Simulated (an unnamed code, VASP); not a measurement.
## One calculation of Hg, two programs

```
Hg
1.0
    -1.81611    1.81611    1.81611
     1.81611   -1.81611    1.81611
     1.81611    1.81611   -1.81611
Hg
1
Direct
  0.00000 0.00000 0.00000
```

Alike in both runs: functional PBEsol; k mesh 8 × 8 × 8; occupations gaussian, width 0.1 eV; no spin polarisation.

The unnamed code relaxed the structure, and its values are those at the end. VASP's run is a single point on that final structure, the one shown.

```csv
,VASP,unnamed code
version,VASP 6.6.1,unnamed code
potentials or method,"VASP PAW PBE potentials, release 64 (Hg)","scalar-relativistic, plane waves, PAW"
plane-wave cutoff (eV),500,420
valence electrons in the cell,12,20
```

|  | VASP | unnamed code | unnamed code less VASP |
| --- | --- | --- | --- |
| gap on the k mesh at the Fermi level (eV) | none | none | - |
| pressure (GPa) | 0.5 | 0.1 | -0.33 |

VASP's potentials were made for PBE, not for PBEsol. A gap of «none» marks a metal or a gap that the smearing closes. VASP's potentials hold 12 valence electrons a cell and the unnamed code's 20, so a difference there can come from the potentials and not from the codes.

Spin-orbit coupling is off throughout.

Time and hardware:

|  | unnamed code | VASP |
| --- | --- | --- |
| wall time | 7.1 s | not given |
| run on | 1 thread | 1 core |
| processor | virtual AMD Turin (Zen 5) | Intel Xeon (Emerald Rapids) |
| launch command | `dft run input.yaml --threads 1 --pin off --max-ram 2560MiB --backend cpu --events-out ev --progress --plain --runs-dir out` | `mpirun -np 1 vasp_std > vasp.out` |

Each time is that of a single run on a host shared with other jobs, which can slow it. The unnamed code's time covers its whole relaxation, of 9 steps. The unnamed code was a development build.
